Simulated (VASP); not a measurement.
Set up this calculation in VASP 6.6.1, as the native input.

| Property | Result |
| --- | --- |
| Task | single point |
| Functional | PBE |
| Potentials or basis | VASP PAW PBE potentials, release 64 (Sb, P, Cd) |
| Cutoff | 500 eV |
| k mesh | 4 × 4 × 4 |
| Occupations | gaussian, width 0.05 eV |
| Spin | no spin polarisation |
| Dipole correction | no |
| Further INCAR settings | ALGO = Normal; EDIFF = 1e-06; NBANDS = 31 |

The structure of Cd3SbP lies in POSCAR:

```
Cd3SbP
1.0
    5.0981124187      0.0000000000      0.0000000000
    0.0000000000      5.0981124187      0.0000000000
    0.0000000000      0.0000000000      5.0981124187
Sb P Cd
1 1 3
Direct
    0.0000000000      0.0000000000      0.0000000000
    0.5000000000      0.5000000000      0.5000000000
    0.5000000000      0.5000000000      0.0000000000
    0.5000000000      0.0000000000      0.5000000000
    0.0000000000      0.5000000000      0.5000000000
```

The input as run:

INCAR

```
SYSTEM = Cd3SbP
  PREC = Accurate
  ENCUT = 500
  EDIFF = 1E-6
  ISMEAR = 0
  SIGMA = 0.05
  LREAL = .FALSE.
  LASPH = .TRUE.
  NELM = 120
  ALGO = Normal
  ISIF = 2
  LWAVE = .FALSE.
  LCHARG = .FALSE.
  GGA = PE
  NBANDS = 31
  GGA_COMPAT = .FALSE.
```

KPOINTS

```
regular mesh
0
G
  4 4 4
  0 0 0
```

Potentials or basis: VASP PAW PBE potentials, release 64 (Sb, P, Cd).

Launch:

```console
$ cat potpaw_PBE.64/Sb/POTCAR potpaw_PBE.64/P/POTCAR potpaw_PBE.64/Cd/POTCAR > POTCAR
$ mpirun -np 1 vasp_std > vasp.out
```

Results of the run:

```yaml
Pressure: 0.3 GPa
Band_gap_on_the_k_mesh: zero (bands 23 and 24 overlap by 0.32 eV)
```

Caveat: semilocal functionals underestimate gaps, and a narrow one can read as zero; spin-orbit coupling is left out, which moves the levels of the heavy elements.

Wall time 74 s on 1 thread of Intel Xeon 8481C, on a shared host, peak memory 0.26 GiB.
